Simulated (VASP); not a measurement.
Input of a VASP 6.6.1 run:

File INCAR:

```
PREC = Accurate
ENCUT = 600
EDIFF = 1E-6
ISMEAR = 0
SIGMA = 0.15
LREAL = False
LASPH = True
NELM = 120
ALGO = Normal
ISIF = 2
LWAVE = False
LCHARG = False
GGA = PE
NBANDS = 26
GGA_COMPAT = False
```

Contents of KPOINTS:

```
regular mesh
0
Gamma
  4 4 3
```

The input POSCAR:

```
ZnSnN2
1.0
    3.4123923400      0.0000000000      0.0000000000
    0.0000000000      3.4123923400      0.0000000000
    0.0000000000      0.0000000000      4.7652995704
Zn Sn N
1 1 2
Direct
    0.0000000000      0.0000000000      0.0000000000
    0.5000000000      0.5000000000      0.5000000000
    0.0000000000      0.5000000000      0.2441671613
    0.5000000000      0.0000000000      0.7558328387
```

Potentials or basis: VASP PAW PBE potentials, release 64 (Zn, Sn_d, N).

Command:

```sh
$ cat potpaw_PBE.64/Zn/POTCAR potpaw_PBE.64/Sn_d/POTCAR potpaw_PBE.64/N/POTCAR > POTCAR
$ mpirun -np 1 vasp_std > vasp.out
```

Problem. What does it give for the largest force?

Solution. 0.010 eV/Å.

Problem. Estimate the band gap on the k mesh.

Solution. Zero (filled and empty bands touch).

Problem. Estimate the pressure.

Solution. 0.5 GPa.

Forces on the atoms (eV/Å):
```
Zn   0.000  0.000  0.000
Sn   0.000  0.000  0.000
N    0.000  0.000  0.010
N    0.000  0.000 -0.010
```

Caveat: the k points lie up to 0.46 Å⁻¹ apart; semilocal functionals underestimate gaps, and a narrow one can read as zero; spin-orbit coupling is left out, which moves the levels of the heavy elements.

Run time: the PBE single point behind this (4 atoms in its input) took 28 s (wall time) on one MPI rank of Intel Xeon 8481C. The host was shared with other jobs.
